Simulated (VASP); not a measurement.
Wanted: the native input for a VASP 6.6.1 run.

* Task: single point
* Functional: PBE
* Potentials or basis: VASP PAW PBE potentials, release 64 (Sm_3, W_sv), 4f in core
* Cutoff: 500 eV
* k mesh: 6 × 6 × 6
* Occupations: gaussian, width 0.1 eV
* Spin: no spin polarisation
* Dipole correction: no
* Further INCAR settings: ALGO = Normal; EDIFF = 1e-06; NBANDS = 26

The structure of SmW2 lies in POSCAR:

```
SmW2
1.0
    0.0000000000      3.0823114200      3.0823114200
    3.0823114200      0.0000000000      3.0823114200
    3.0823114200      3.0823114200      0.0000000000
Sm W
1 2
Direct
    0.0000000000      0.0000000000      0.0000000000
    0.2500000000      0.2500000000      0.2500000000
    0.7500000000      0.7500000000      0.7500000000
```

The cell was generated, and may not be a known phase.

The input as run:

INCAR

```
ALGO = Normal
EDIFF = 1E-6
ENCUT = 500
GGA = PE
GGA_COMPAT = False
ISIF = 2
ISMEAR = 0
LASPH = True
LCHARG = False
LMAXMIX = 6
LREAL = False
LWAVE = False
NBANDS = 26
NELM = 200
PREC = Accurate
SIGMA = 0.1
```

KPOINTS

```
k-points
0
Gamma
  6 6 6
```

Potentials or basis: VASP PAW PBE potentials, release 64 (Sm_3, W_sv), 4f in core.

Run with:

```sh
$ cat potpaw_PBE.64/Sm_3/POTCAR potpaw_PBE.64/W_sv/POTCAR > POTCAR
$ mpirun -np 1 vasp_std > vasp.out
```

It gave:

* Pressure: 19.6 GPa
* Band gap on the k mesh: zero (an odd number of electrons rules out a gap without spin polarisation)

Caveat: the cell stands under pressure; spin-orbit coupling is left out, which moves the levels of the heavy elements; the 4f electrons are frozen in the core, so they carry no moment and show no levels.

It took 35 s on 1 thread of Intel Xeon 8259CL, on a shared host, peak memory 0.18 GiB.
